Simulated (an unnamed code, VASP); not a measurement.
**Two plane-wave programs on Ga**

```
Ga
1.0
     3.09908    0.00000    0.00000
    -1.54954    2.68389    0.00000
     0.00000    0.00000    5.02998
Ga
2
Direct
  0.33333 0.66667 0.25000
  0.66667 0.33333 0.75000
```

Alike in both runs: task relaxation of cell and atoms; functional PBEsol; k mesh 6 × 6 × 4; occupations gaussian, width 0.1 eV; no spin polarisation.

```csv
,VASP,unnamed code
version,VASP 6.6.1,unnamed code
potentials or method,"VASP PAW PBE potentials, release 64 (Ga_d), cutoff 500 eV","scalar-relativistic, plane waves, PAW"
valence electrons in the cell,26,26
```

|  | VASP | unnamed code | unnamed code less VASP |
| --- | --- | --- | --- |
| gap on the k mesh at the Fermi level, each at its own relaxed structure (eV) | none | none | - |
| relaxed volume (Å³/atom) | 17.77 | 17.74 | -0.036 |
| relaxed cell length with the largest relative difference (Å) | 2.906 | 2.904 | -0.0020 |

VASP's potentials were made for PBE, not for PBEsol. A gap of «none» marks a metal or a gap that the smearing closes.

The k mesh is coarse, so the values compare programs but aren't converged. Noted on VASP's run: the volume moved by over 15 %.
